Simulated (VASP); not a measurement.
# LaFeSiO: single point with PBE

LaFeSiO:

```
La Fe Si O
1.0
     4.11830    0.00000    0.00000
     0.00000    4.11830    0.00000
     0.00000    0.00000    8.13864
La Fe Si O
2 2 2 2
Cartesian
  2.0592 0.0000 1.2161
  0.0000 2.0592 6.9226
  0.0000 0.0000 4.0693
  2.0592 2.0592 4.0693
  2.0592 0.0000 4.9433
  0.0000 2.0592 3.1954
  0.0000 0.0000 0.0000
  2.0592 2.0592 0.0000
```

```yaml
Program: VASP 6.6.1
Task: single point
Functional: PBE
Potentials_or_basis: VASP PAW PBE potentials, release 64 (La, Fe, Si, O)
Cutoff: 520 eV
k_mesh: 8 × 8 × 4
Occupations: gaussian, width 0.05 eV
Spin: no spin polarisation
Dipole_correction: no
k_mesh_for_the_DOS: 12 × 12 × 6
Occupations_for_the_DOS: tetrahedron
Further_INCAR_settings: ALGO = Normal; EDIFF = 1e-07; NBANDS = 39
```

```
Valence electrons inside the program's atomic spheres : La 8.56; Fe 7.49; Si 1.71; O 5.02
```

Levels at points of the mesh, in eV from the Fermi level:
```
           k point  band 25  band 26  band 27  band 28  band 29  band 30  band 31  band 32  band 33  band 34
(0.00, 0.00, 0.00)    -1.90    -0.60    -0.48     0.12     0.12     0.44     0.76     2.14     2.32     2.40
(0.50, 0.00, 0.00)    -1.11    -1.11    -1.02    -1.02     0.13     0.13     1.96     1.96     2.03     2.03
(0.50, 0.50, 0.00)    -1.11    -1.11    -0.30    -0.30    -0.16    -0.16     0.02     0.02     0.74     0.74
(0.00, 0.00, 0.50)    -1.82    -0.48    -0.45     0.10     0.10     0.44     1.00     1.89     2.15     2.46
(0.50, 0.00, 0.50)    -1.14    -1.14    -0.97    -0.97     0.04     0.04     2.13     2.13     2.16     2.16
(0.50, 0.50, 0.50)    -1.11    -1.11    -0.30    -0.30    -0.17    -0.17     0.01     0.01     0.74     0.74
```

Run time: 27 min on 1 thread of Intel Xeon 8259CL, on a shared host, peak memory 0.72 GiB.

Caveat: spin-orbit coupling is left out, which moves the levels of the heavy elements; the run has no spin polarisation. Spin polarisation is off, so any magnetic state and its effect on volume and gap are missing.
